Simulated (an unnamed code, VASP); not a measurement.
**Fe: VASP beside the unnamed code**

```
Fe
1.0
     2.53400    0.00000    0.00000
    -1.26700    2.19451    0.00000
     0.00000    0.00000    4.35886
Fe
2
Direct
  0.33333 0.66667 0.75000
  0.66667 0.33333 0.25000
```

Alike in both runs: functional PBE; k mesh 8 × 8 × 6; occupations gaussian, width 0.05 eV; collinear spin.

The unnamed code relaxed the structure, and its values are those at the end. VASP's run is a single point on that final structure, the one shown.

```csv
,VASP,unnamed code
version,VASP 6.6.1,unnamed code
potentials or method,"VASP PAW PBE potentials, release 64 (Fe)","scalar-relativistic, plane waves, PAW"
plane-wave cutoff (eV),520,420
valence electrons in the cell,16,32
```

|  | VASP | unnamed code | unnamed code less VASP |
| --- | --- | --- | --- |
| gap on the k mesh at the Fermi level (eV) | none | none | - |
| pressure (GPa) | -0.2 | 0.0 | +0.20 |
| net moment per atom (μB) | 2.62 | 2.62 | +0.001 |
| size of the moment on the site where the two differ most (μB) | 2.61 | 2.65 | +0.034 |

Site moments also hang on the region over which each program counts them. A gap of «none» marks a metal or a gap that the smearing closes. VASP's potentials hold 16 valence electrons a cell and the unnamed code's 32, so a difference there can come from the potentials and not from the codes.
